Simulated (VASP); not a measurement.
A run of VASP 6.6.1:

File INCAR:

```
  ALGO = Normal
  DIPOL = 0.5 0.5 0.500
  EDIFF = 1E-6
  ENCUT = 520
  GGA = PE
  GGA_COMPAT = False
  IDIPOL = 3
  ISIF = 2
  ISMEAR = 0
  LASPH = True
  LCHARG = False
  LDIPOL = True
  LREAL = False
  LWAVE = False
  NBANDS = 11
  NELM = 120
  NELMDL = -8
  PREC = Accurate
  SIGMA = 0.02
```

KPOINTS

```
k-points
0
Gamma
  12 12 1
```

File POSCAR:

```
BN
1.0
    2.5170000000      0.0000000000      0.0000000000
   -1.2585000000      2.1797859413      0.0000000000
    0.0000000000      0.0000000000     28.0000000000
B N
1 1
Direct
    0.3333333333      0.6666666667      0.5153035714
    0.6666666667      0.3333333333      0.4846964286
```

Potentials or basis: VASP PAW PBE potentials, release 64 (B, N).

Command:

```console
$ cat potpaw_PBE.64/B/POTCAR potpaw_PBE.64/N/POTCAR > POTCAR
$ mpirun -np 1 vasp_std > vasp.out
```

Hardware: 1 thread of Intel Xeon 8259CL, on a shared host.

Question: Estimate the wall time of this run.

Answer: It took 2.2 min on 1 thread of Intel Xeon 8259CL, on a shared host, peak memory 0.27 GiB. Counts: scf iterations 27, k points 19.
